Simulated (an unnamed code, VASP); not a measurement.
# One calculation of Bi4Te3, two programs

INCAR

```
PREC = Accurate
ENCUT = 520
EDIFF = 1E-6
ISMEAR = 0
SIGMA = 0.03
LREAL = False
LASPH = True
NELM = 60
ALGO = Normal
ISIF = 2
LWAVE = False
LCHARG = True
GGA = PS
LELF = True
LVHAR = True
NBANDS = 48
```

The input KPOINTS:

```
regular mesh
0
Gamma
  9 9 3
```

POSCAR

```
Bi4Te3
1.0
   -4.4380881407      0.0000000000      0.0000000000
   -2.2190440703     -3.8434970741      0.0000000000
   -2.7738050880     -1.6014571142     13.8358172674
Bi Te
4 3
Direct
    0.1219118800      0.1219118800      0.7897314881
   -0.0925618800     -0.0925618800      0.5044685119
    0.0813724256      0.0813724256      0.0870261786
    0.6979775744      0.6979775744      0.2071738214
   -0.4853250000     -0.4853250000      0.6471000000
   -0.2627838665     -0.2627838665      0.9130012797
    0.2921338665      0.2921338665      0.3811987203
```

Input for the unnamed code:

```yaml
crystal:
  lattice:
    - [-4.4380881407, 0.0, 0.0]
    - [-2.2190440703, -3.8434970741, 0.0]
    - [-2.773805088, -1.6014571142, 13.8358172674]
  atoms:
    - { symbol: Bi, position: [0.12191188, 0.12191188, 0.7897314881] }
    - { symbol: Bi, position: [-0.09256188, -0.09256188, 0.5044685119] }
    - { symbol: Bi, position: [0.0813724256, 0.0813724256, 0.0870261786] }
    - { symbol: Bi, position: [0.6979775744, 0.6979775744, 0.2071738214] }
    - { symbol: Te, position: [-0.485325, -0.485325, 0.6471] }
    - { symbol: Te, position: [-0.2627838665, -0.2627838665, 0.9130012797] }
    - { symbol: Te, position: [0.2921338665, 0.2921338665, 0.3811987203] }
basis:
  ecutwfc: 420
kpoints:
  mp_grid: { grid: [9, 9, 3] }
hamiltonian:
  xc: pbesol
scf:
  occupations: { method: gaussian, width: 0.03 }
output:
  forces: true
  stress: true
  eigenvalues: true
  write_density: true
  write_potential: true
  elf: true
  volumetric_format: npy
```

Alike in both runs: task single point; functional PBEsol; k mesh 9 × 9 × 3; occupations gaussian, width 0.03 eV; no spin polarisation.

|  | VASP | unnamed code |
| --- | --- | --- |
| version | VASP 6.6.1 | unnamed code |
| potentials or method | VASP PAW PBE potentials, release 64 (Bi_d, Te) | scalar-relativistic, plane waves, PAW |
| plane-wave cutoff (eV) | 520 | 420 |
| valence electrons in the cell | 78 | 108 |

```tsv
	VASP	unnamed code	unnamed code less VASP
gap on the k mesh at the Fermi level (eV)	0.11	0.11	0.000
least direct gap on the mesh (eV)	0.11	0.11	0.000
pressure (GPa)	0.5	0.5	0.00
traceless stress, the component that is largest in VASP (GPa)	0.90	0.91	+0.004
rms of the force components (eV/Å)	0.147	0.148	+0.0010
```

VASP's potentials were made for PBE, not for PBEsol. Atom by atom the forces differ by 0.006 eV/Å (rms over components). VASP's potentials hold 78 valence electrons a cell and the unnamed code's 108, so a difference there can come from the potentials and not from the codes.

Spin-orbit coupling is off throughout.

Time and hardware:

|  | unnamed code | VASP |
| --- | --- | --- |
| wall time | 38 s | not given |
| run on | 2 threads | 1 core |
| processor | Intel Xeon 6975P-C (Granite Rapids) | Intel Xeon 6975P-C (Granite Rapids) |
| launch command | `dft run input.yaml --threads 2 --pin off --max-ram 5120MiB --backend cpu --events-out ev --progress --plain --runs-dir out` | `mpirun -np 1 vasp_std > vasp.out` |

Each time is that of a single run on a host shared with other jobs, which can slow it. A time includes anything else that the run computed. The unnamed code was a development build. These times show the scale of the cost.
